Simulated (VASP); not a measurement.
Here is a VASP 6.6.1 calculation.

The input INCAR:

```
SYSTEM = W
ALGO = Normal
EDIFF = 1E-7
EDIFFG = -0.01
ENCUT = 500
GGA = PE
GGA_COMPAT = .False.
IBRION = 2
ISIF = 3
ISMEAR = 1
LASPH = .True.
LCHARG = .False.
LREAL = .False.
LWAVE = .False.
NELM = 120
NELMIN = 4
NSW = 80
PREC = Accurate
PSTRESS = 20.0
SIGMA = 0.1
```

Contents of KPOINTS:

```
k-points
0
Gamma
  15 15 15
  0 0 0
```

Contents of POSCAR:

```
W
1.0
   -1.5823450000      1.5823450000      1.5823450000
    1.5823450000     -1.5823450000      1.5823450000
    1.5823450000      1.5823450000     -1.5823450000
W
1
Direct
    0.0000000000      0.0000000000      0.0000000000
```

Potentials or basis: VASP PAW PBE potentials, release 64 (W_sv).

Launch:

```console
$ cat potpaw_PBE.64/W_sv/POTCAR > POTCAR
$ mpirun -np 1 vasp_std > vasp.out
```

Problem. Predict the relaxed volume.

Solution. 16.07 Å³/atom.

Problem. Estimate the relaxed cell.

Solution. a = 2.753 Å, b = 2.753 Å, c = 2.753 Å, α = 109.47°, β = 109.47°, γ = 109.47°.

Problem. Predict the space group after relaxing (to 0.1 Å).

Solution. Im-3m (No. 229).

The path:
```tsv
step	energy change (eV)	largest force (eV/Å)	pressure (GPa)	volume (Å³)
1	0.0000	0.0000	6.46	15.85
2	0.0218	0.0000	-12.15	16.88
3	-0.0057	0.0000	1.92	16.07
```

Caveat: the cell is relaxed towards a set pressure, so the run minimises the enthalpy, not the energy. Zero-point motion and thermal expansion aren't in these numbers.

Run time: the PBE cell relaxation behind this took 34 s on one MPI rank of Intel Xeon 8481C. The host was shared with other jobs, which can slow a run.
